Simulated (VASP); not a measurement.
# SnTeSe in VASP: a series of runs

SnTeSe is run at these levels: PBE+D3(BJ); tasks: single point.

Program: VASP 6.6.1. These are calculated values, not measurements. Logs are shortened: lines on timing, memory, paths and dates and some standing lists are left out, and cuts for length are marked.

**1. The cell of the first run**

The cell holds a slab with vacuum, 3 atoms: a = 3.652 Å, b = 3.652 Å, c = 32.000 Å, α = 90.00°, β = 90.00°, γ = 120.00°.

**2. Single point, PBE+D3(BJ)**

File INCAR:

```
SYSTEM = SnTeSe
PREC = Accurate
ENCUT = 400
EDIFF = 1E-6
ISMEAR = 0
SIGMA = 0.1
LREAL = .FALSE.
LASPH = .TRUE.
NELM = 120
ALGO = Normal
ISIF = 2
LWAVE = .FALSE.
LCHARG = .FALSE.
LDIPOL = .TRUE.
IDIPOL = 3
DIPOL = 0.5 0.5 0.500
GGA = PE
IVDW = 12
NBANDS = 20
GGA_COMPAT = .FALSE.
NELMDL = -8
```

File KPOINTS:

```
regular mesh
0
G
  6 6 1
  0 0 0
```

File POSCAR:

```
SnTeSe
1.0
    3.6520814400      0.0000000000      0.0000000000
   -1.8260407200      3.1627953037      0.0000000000
    0.0000000000      0.0000000000     32.0000000000
Sn Se Te
1 1 1
Direct
    0.0000000000      0.0000000000      0.5000000000
    0.3333333333      0.6666666667      0.5483992698
    0.6666666667      0.3333333333      0.4516007302
```

Potentials or basis: VASP PAW PBE potentials, release 64 (Sn_d, Se, Te).

Launch:

```sh
$ cat potpaw_PBE.64/Sn_d/POTCAR potpaw_PBE.64/Se/POTCAR potpaw_PBE.64/Te/POTCAR > POTCAR
$ mpirun -np 1 vasp_std > vasp.out
```

OUTCAR:

```text
SYSTEM = SnTeSe
   PREC = Accurate
   ENCUT = 400
   EDIFF = 1E-6
   ISMEAR = 0
   LREAL = .FALSE.
   LASPH = .TRUE.
   NELM = 120
   ISIF = 2
   GGA = PE
   IVDW = 12
   NELMDL = -8
 IVDW          = 12

 ion  position               nearest neighbor table
   1  0.000  0.000  0.500-   2 2.62   3 2.62   2 2.62   3 2.62   3 2.62   2 2.62
   2  0.333  0.667  0.548-   1 2.62   1 2.62   1 2.62
   3  0.667  0.333  0.452-   1 2.62   1 2.62   1 2.62

  LATTYP: Found a hexagonal cell.
 ALAT       =     3.6520814400
 C/A-ratio  =     8.7621266190

  Lattice vectors:

 A1 = (   3.6520814400,   0.0000000000,   0.0000000000)
 A2 = (  -1.8260407200,   3.1627953037,   0.0000000000)
 A3 = (   0.0000000000,   0.0000000000,  32.0000000000)

Analysis of symmetry for initial positions (statically):
=====================================================================
 Subroutine PRICEL returns:
 Original cell was already a primitive cell.

 Routine SETGRP: Setting up the symmetry group for a
 hexagonal supercell.

 Subroutine GETGRP returns: Found  6 space group operations
 (whereof  6 operations were pure point group operations)
 out of a pool of 24 trial point group operations.

The static configuration has the point symmetry C_3v.

Analysis of symmetry for dynamics (positions and initial velocities):
=====================================================================
 Subroutine PRICEL returns:
 Original cell was already a primitive cell.

 Routine SETGRP: Setting up the symmetry group for a
 hexagonal supercell.

 Subroutine GETGRP returns: Found  6 space group operations
 (whereof  6 operations were pure point group operations)
 out of a pool of 24 trial point group operations.

The dynamic configuration has the point symmetry C_3v.

 Subroutine INISYM returns: Found  6 space group operations
 (whereof  6 operations are pure point group operations),
 and found     1 'primitive' translations

----------------------------------------------------------------------------------------

                                     Primitive cell

  volume of cell :     369.6252

  direct lattice vectors                    reciprocal lattice vectors
     3.652081440  0.000000000  0.000000000     0.273816457  0.158088005  0.000000000
    -1.826040720  3.162795304  0.000000000     0.000000000  0.316176010  0.000000000
     0.000000000  0.000000000 32.000000000     0.000000000  0.000000000  0.031250000

  length of vectors
     3.652081440  3.652081440 32.000000000     0.316176010  0.316176010  0.031250000

  position of ions in fractional coordinates (direct lattice)
     0.000000000  0.000000000  0.500000000
[... 69 lines left out ...]
   ISYM   =      2    0-nonsym 1-usesym 2-fastsym
   POTIM  = 0.5000    time-step for ionic-motion
   TEBEG  =    0.0;   TEEND  =   0.0 temperature during run
   PSTRESS=    0.0 pullay stress
   NELECT =      26.0000    total number of electrons
   NUPDOWN=      -1.0000    fix difference up-down
   EMIN   =  10.00;   EMAX   =-10.00  energy-range for DOS
   EFERMI =   0.00;   METHOD = LEGACY
   ISMEAR =     0;   SIGMA  =   0.10  broadening in eV -4-tet -1-fermi 0-gaus
   EFERMI_NEDOS =   21; number of points for ismear=-14 and -15
   IALGO  =     38    algorithm
   IMIX   =      4    mixing-type and parameters
     AMIX     =   0.40;   BMIX     =  1.00
     AMIX_MAG =   1.60;   BMIX_MAG =  1.00
  volume/ion in A,a.u.               =     123.21       831.45
  Fermi-wavevector in a.u.,A,eV,Ry     =   0.675791  1.277059  6.213684  0.456693
  Thomas-Fermi vector in A             =   1.752911
   LORBIT       =      0    0 simple, 1 ext, 2 COOP (PROOUT), +10 PAW based schemes
   GGA     = PE    functional components
   LHFCALC =     F    Hartree Fock is set to
   AEXX    =    0.0000 exact exchange contribution
   IVDW    =    12    specifies the selected vdW correction
   LEPSILON=     F    determine dielectric tensor
   LRPA    =     F    only Hartree local field effects (RPA)
 non-spin polarized calculation
 Gauss-broadening in eV      SIGMA  =   0.10
  energy-cutoff  :      400.00
  volume of cell :      369.63
 maximum number of plane-waves:      6780
 NGX is ok and might be reduce to    24
   NGX = 11   NGY = 11   NGZ =105

 number of electron      25.9999999 magnetization

 dipolmoment           0.000000      0.000000      0.046380 electrons x Angstroem

 Free energy of the ion-electron system (eV)
  ---------------------------------------------------
  ext. energy  EPLUGINS =         0.00000000
  ---------------------------------------------------
  free energy    TOTEN  =        -9.42565669 eV

  energy without entropy =       -9.42069453  energy(sigma->0) =       -9.42317561

 E-fermi :  -2.4952     XC(G=0):  -2.3458

 val. band max:       -2.5902075556   @ k =   0.0000   0.0000   0.0000
 cond. band min:      -2.4093859482   @ k =   0.5000   0.0000   0.0000
 fundamental gap:      0.1808216074
 Fermi energy:        -2.4952092506

 k-point     1 :       0.0000    0.0000    0.0000
  band No.  band energies     occupation
      1     -24.5804      2.00000
      2     -24.5804      2.00000
      3     -24.4986      2.00000
      4     -24.4797      2.00000
      5     -24.4797      2.00000
      6     -17.6315      2.00000
[... 150 lines left out ...]
     19       5.5468      0.00000
     20       5.7676      0.00000

------------------------ aborting loop because EDIFF is reached ----------------------------------------

 vacuum level on the upper side and lower side of the slab       (xc-potential included)         0.349        -0.364

 Edisp (eV)   -0.99090

 E8    (eV) :    -0.4768

  FORCE on cell =-STRESS in cart. coord.  units (eV):
  Direction    XX          YY          ZZ          XY          YZ          ZX
  --------------------------------------------------------------------------------------
  -------------------------------------------------------------------------------------
  Total      11.29369    11.29369    10.27087     0.00000     0.00000    -0.00000
  in kB      48.95363    48.95363    44.52011     0.00000     0.00000    -0.00000
  external pressure =       47.48 kB  Pullay stress =        0.00 kB

 VOLUME and BASIS-vectors are now :
 -----------------------------------------------------------------------------
  energy-cutoff  :      400.00
  volume of cell :      369.63
      direct lattice vectors                 reciprocal lattice vectors
     3.652081440  0.000000000  0.000000000     0.273816457  0.158088005  0.000000000
    -1.826040720  3.162795304  0.000000000     0.000000000  0.316176010  0.000000000
     0.000000000  0.000000000 32.000000000     0.000000000  0.000000000  0.031250000

 POSITION                                       TOTAL-FORCE (eV/Angst)
 -----------------------------------------------------------------------------------
      0.00000      0.00000     16.00000         0.000000     -0.000000      3.115464
     -0.00000      2.10853     17.54878        -0.000000      0.000000      1.767093
      1.82604      1.05427     14.45122        -0.000000     -0.000000     -4.882556
 -----------------------------------------------------------------------------------
    total drift:                               -0.000000     -0.000000      0.000191

  FREE ENERGIE OF THE ION-ELECTRON SYSTEM (eV)
  ---------------------------------------------------
  free  energy   TOTEN  =       -10.4165613337 eV

  energy  without entropy=      -10.4115991765  energy(sigma->0) =      -10.41408026

 vacuum level on the upper side and lower side of the slab         2.804         2.077
```

Run time: 45 s. Hardware: 1 thread of Intel Xeon (Emerald Rapids), shared host; peak memory 0.35 GiB.

Results:

* Free energy: -10.4166 eV
* Largest force: 4.883 eV/Å
* Band gap on the k mesh: 0.18 eV (least direct gap 0.81 eV)
* Dispersion energy per atom: -0.330 eV

Forces on the atoms (eV/Å):
```
Sn   0.000  0.000  3.115
Se   0.000  0.000  1.767
Te   0.000  0.000 -4.883
```

Caveat: semilocal functionals underestimate gaps, and a narrow one can read as zero; spin-orbit coupling is left out, which moves the levels of the heavy elements.

**3. Single point, PBE+D3(BJ)**

This run uses another cell than the first one.

File INCAR:

```
  ALGO = Normal
  DIPOL = 0.5 0.5 0.500
  EDIFF = 1E-6
  ENCUT = 400
  GGA = PE
  GGA_COMPAT = F
  IDIPOL = 3
  ISIF = 2
  ISMEAR = 0
  IVDW = 12
  LASPH = T
  LCHARG = F
  LDIPOL = T
  LREAL = F
  LWAVE = F
  NBANDS = 20
  NELM = 120
  NELMDL = -8
  PREC = Accurate
  SIGMA = 0.1
```

File KPOINTS:

```
k-points
0
Gamma
  6 6 1
```

File POSCAR:

```
SnTeSe
1.0
    3.9285139432      0.0000000000      0.0000000000
   -1.9642569716      3.4021928739      0.0000000000
    0.0000000000      0.0000000000     32.0000000000
Sn Se Te
1 1 1
Direct
    0.0000000000      0.0000000000      0.5032648488
    0.3333333333      0.6666666667      0.5521088726
    0.6666666667      0.3333333333      0.4446262786
```

Potentials or basis: VASP PAW PBE potentials, release 64 (Sn_d, Se, Te).

Launch:

```sh
$ cat potpaw_PBE.64/Sn_d/POTCAR potpaw_PBE.64/Se/POTCAR potpaw_PBE.64/Te/POTCAR > POTCAR
$ mpirun -np 1 vasp_std > vasp.out
```

OUTCAR:

```text
EDIFF = 1E-6
   ENCUT = 400
   GGA = PE
   ISIF = 2
   ISMEAR = 0
   IVDW = 12
   LASPH = T
   LREAL = F
   NELM = 120
   NELMDL = -8
   PREC = Accurate
 IVDW          = 12

 ion  position               nearest neighbor table
   1  0.000  0.000  0.503-   2 2.75   2 2.75   2 2.75   3 2.94   3 2.94   3 2.94
   2  0.333  0.667  0.552-   1 2.75   1 2.75   1 2.75
   3  0.667  0.333  0.445-   1 2.94   1 2.94   1 2.94

  LATTYP: Found a hexagonal cell.
 ALAT       =     3.9285139432
 C/A-ratio  =     8.1455737367

  Lattice vectors:

 A1 = (   3.9285139432,   0.0000000000,   0.0000000000)
 A2 = (  -1.9642569716,   3.4021928739,   0.0000000000)
 A3 = (   0.0000000000,   0.0000000000,  32.0000000000)

Analysis of symmetry for initial positions (statically):
=====================================================================
 Subroutine PRICEL returns:
 Original cell was already a primitive cell.

 Routine SETGRP: Setting up the symmetry group for a
 hexagonal supercell.

 Subroutine GETGRP returns: Found  6 space group operations
 (whereof  6 operations were pure point group operations)
 out of a pool of 24 trial point group operations.

The static configuration has the point symmetry C_3v.

Analysis of symmetry for dynamics (positions and initial velocities):
=====================================================================
 Subroutine PRICEL returns:
 Original cell was already a primitive cell.

 Routine SETGRP: Setting up the symmetry group for a
 hexagonal supercell.

 Subroutine GETGRP returns: Found  6 space group operations
 (whereof  6 operations were pure point group operations)
 out of a pool of 24 trial point group operations.

The dynamic configuration has the point symmetry C_3v.

 Subroutine INISYM returns: Found  6 space group operations
 (whereof  6 operations are pure point group operations),
 and found     1 'primitive' translations

[... 100 lines left out ...]
  Fermi-wavevector in a.u.,A,eV,Ry     =   0.643705  1.216426  5.637657  0.414356
  Thomas-Fermi vector in A             =   1.710792
   LORBIT       =      0    0 simple, 1 ext, 2 COOP (PROOUT), +10 PAW based schemes
   GGA     = PE    functional components
   LHFCALC =     F    Hartree Fock is set to
   AEXX    =    0.0000 exact exchange contribution
   IVDW    =    12    specifies the selected vdW correction
   LEPSILON=     F    determine dielectric tensor
   LRPA    =     F    only Hartree local field effects (RPA)
 non-spin polarized calculation
 Gauss-broadening in eV      SIGMA  =   0.10
  energy-cutoff  :      400.00
  volume of cell :      427.70
 maximum number of plane-waves:      7843
 NGX is ok and might be reduce to    28
   NGX = 13   NGY = 13   NGZ =105

 number of electron      25.9999989 magnetization

 dipolmoment           0.000000      0.000000      0.027229 electrons x Angstroem

 Free energy of the ion-electron system (eV)
  ---------------------------------------------------
  ext. energy  EPLUGINS =         0.00000000
  ---------------------------------------------------
  free energy    TOTEN  =       -10.99920145 eV

  energy without entropy =      -10.99272516  energy(sigma->0) =      -10.99596331

 E-fermi :  -2.9676     XC(G=0):  -2.2693

 val. band max:       -3.0345992806   @ k =   0.1667   0.0000   0.0000
 cond. band min:      -2.8216640519   @ k =   0.0000   0.0000   0.0000
 fundamental gap:      0.2129352287
 Fermi energy:        -2.9676320862

 k-point     1 :       0.0000    0.0000    0.0000
  band No.  band energies     occupation
      1     -24.6724      2.00000
      2     -24.6724      2.00000
      3     -24.6369      2.00000
      4     -24.6322      2.00000
      5     -24.6322      2.00000
      6     -16.5886      2.00000
[... 150 lines left out ...]
     19       4.6324      0.00000
     20       4.8866      0.00000

------------------------ aborting loop because EDIFF is reached ----------------------------------------

 vacuum level on the upper side and lower side of the slab       (xc-potential included)         0.175        -0.187

 Edisp (eV)   -0.82155

 E8    (eV) :    -0.3957

  FORCE on cell =-STRESS in cart. coord.  units (eV):
  Direction    XX          YY          ZZ          XY          YZ          ZX
  --------------------------------------------------------------------------------------
  -------------------------------------------------------------------------------------
  Total      -0.00854    -0.00854     0.01369    -0.00000     0.00000    -0.00000
  in kB      -0.03201    -0.03201     0.05129    -0.00000     0.00000    -0.00000
  external pressure =       -0.00 kB  Pullay stress =        0.00 kB

 VOLUME and BASIS-vectors are now :
 -----------------------------------------------------------------------------
  energy-cutoff  :      400.00
  volume of cell :      427.70
      direct lattice vectors                 reciprocal lattice vectors
     3.928513943  0.000000000  0.000000000     0.254549179  0.146964037  0.000000000
    -1.964256972  3.402192874  0.000000000     0.000000000  0.293928074  0.000000000
     0.000000000  0.000000000 32.000000000     0.000000000  0.000000000  0.031250000

 POSITION                                       TOTAL-FORCE (eV/Angst)
 -----------------------------------------------------------------------------------
      0.00000      0.00000     16.10448        -0.000000      0.000000     -0.000832
     -0.00000      2.26813     17.66748        -0.000000      0.000000      0.011535
      1.96426      1.13406     14.22804         0.000000     -0.000000     -0.010704
 -----------------------------------------------------------------------------------
    total drift:                               -0.000000      0.000000     -0.001348

  FREE ENERGIE OF THE ION-ELECTRON SYSTEM (eV)
  ---------------------------------------------------
  free  energy   TOTEN  =       -11.8207519702 eV

  energy  without entropy=      -11.8142756875  energy(sigma->0) =      -11.81751383

 vacuum level on the upper side and lower side of the slab         2.312         1.943
```

OSZICAR:

```text
N       E                     dE             d eps       ncg     rms          rms(c)
DAV:   1     0.154904076045E+03    0.15490E+03   -0.91236E+03   336   0.782E+02
DAV:   2     0.536576695440E+01   -0.14954E+03   -0.14514E+03   376   0.194E+02
DAV:   3    -0.105790522134E+02   -0.15945E+02   -0.15852E+02   336   0.742E+01
[... 17 lines left out ...]
DAV:  21    -0.109991890155E+02   -0.20910E-04   -0.47025E-07   320   0.216E-03    0.116E-03
DAV:  22    -0.109991951672E+02   -0.61518E-05   -0.79210E-08   304   0.162E-03    0.650E-04
DAV:  23    -0.109991992785E+02   -0.41113E-05   -0.49508E-08   296   0.749E-04    0.410E-04
DAV:  24    -0.109992007830E+02   -0.15045E-05   -0.20177E-08   288   0.468E-04    0.200E-04
DAV:  25    -0.109992014463E+02   -0.66337E-06   -0.69532E-09   284   0.280E-04
   1 F= -.11820752E+02 E0= -.11817514E+02  d E =-.647628E-02
```

stdout:

```text
POSCAR found type information on POSCAR SnSeTe
 POSCAR found :  3 types and       3 ions
 scaLAPACK will be used
 LDA part: xc-table for (Slater+PW92), standard interpolation
 POSCAR, INCAR and KPOINTS ok, starting setup
 FFT: planning ... GRIDC
 FFT: planning ... GRID_SOFT
 FFT: planning ... GRID
 WAVECAR not read
 entering main loop
```

It took 1.7 min on 1 thread of Intel Xeon 8481C, shared host; peak memory 0.43 GiB.

Results:

```
Free energy                : -11.8208 eV
Largest force              : 0.012 eV/Å
Band gap on the k mesh     : zero (bands 13 and 14 overlap by 0.34 eV)
Dispersion energy per atom : -0.274 eV
```

Forces in eV/Å, atoms in the order of the input:
```
Sn   0.000  0.000 -0.001
Se   0.000  0.000  0.012
Te   0.000  0.000 -0.011
```

Caveat: spin-orbit coupling is left out, which moves the levels of the heavy elements.

The gap in the log of VASP goes by the Fermi energy; the results here count the filled bands.